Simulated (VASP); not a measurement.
ZnS: elastic constants with PBE

The system is ZnS.

```xyz
2
Lattice="0.0000 2.7020 2.7020 2.7020 0.0000 2.7020 2.7020 2.7020 0.0000" Properties=species:S:1:pos:R:3 pbc="T T T"
Zn    4.0530    4.0530    4.0530
S     0.0000    0.0000    0.0000
```

```yaml
Program: VASP 6.6.1
Task: elastic constants
Functional: PBE
Potentials_or_basis: VASP PAW PBE potentials, release 64 (Zn, S)
Cutoff: 600 eV
k_mesh: 7 × 7 × 7
Occupations: fermi-dirac, width 0.05 eV
Spin: no spin polarisation
Dipole_correction: no
Ions_in_elastic_constants: relaxed
Further_INCAR_settings: ALGO = Normal; EDIFF = 1e-08; NBANDS = 16; IBRION = 6; POTIM = 0.015; NSW = 1; ISIF = 3
```

The elastic constants C11, C12, C44 are 104, 64, 47 GPa and the voigt bulk modulus is 77 GPa. The highest phonon frequency at Γ, LO-TO splitting left out is 271 cm⁻¹.

Phonon frequencies in cm⁻¹ (negative: imaginary):
```
              q point        frequencies
(0.000, 0.000, 0.000)  0 0 0 271 271 271
```

Elastic tensor in Voigt notation (GPa, in the Cartesian axes of the cell as first typed):
```
104  64  64   0   0   0
 64 104  64   0   0   0
 64  64 104   0   0   0
  0   0   0  47   0   0
  0   0   0   0  47   0
  0   0   0   0   0  47
```

Clamped-ion elastic tensor (GPa):
```
104  64  64   0   0   0
 64 104  64   0   0   0
 64  64 104   0   0   0
  0   0   0  70   0   0
  0   0   0   0  70   0
  0   0   0   0   0  70
```

Wall time 14 min on 1 thread of Intel Xeon 8259CL (shared host), peak memory 0.29 GiB.

Note on the elastic constants: the cell is under a pressure of 1.8 GPa, the mean of the first three numbers on OUTCAR's first "in kB" line. By convention, VASP's IBRION = 6 tables give the curvature of the energy in logarithmic strain, while the moduli and stability follow from the slopes of stress against strain. In a stressed cell the two differ by the pressure in the nine constants of the upper-left block (C11, C12, …, C33). So 1.8 GPa was added to those nine, and the others, such as C44, are unchanged. That makes C11 104 GPa in place of 102, and the Voigt bulk modulus 77 GPa in place of 75.

Caveat: the cell is under stress, which shifts elastic constants.
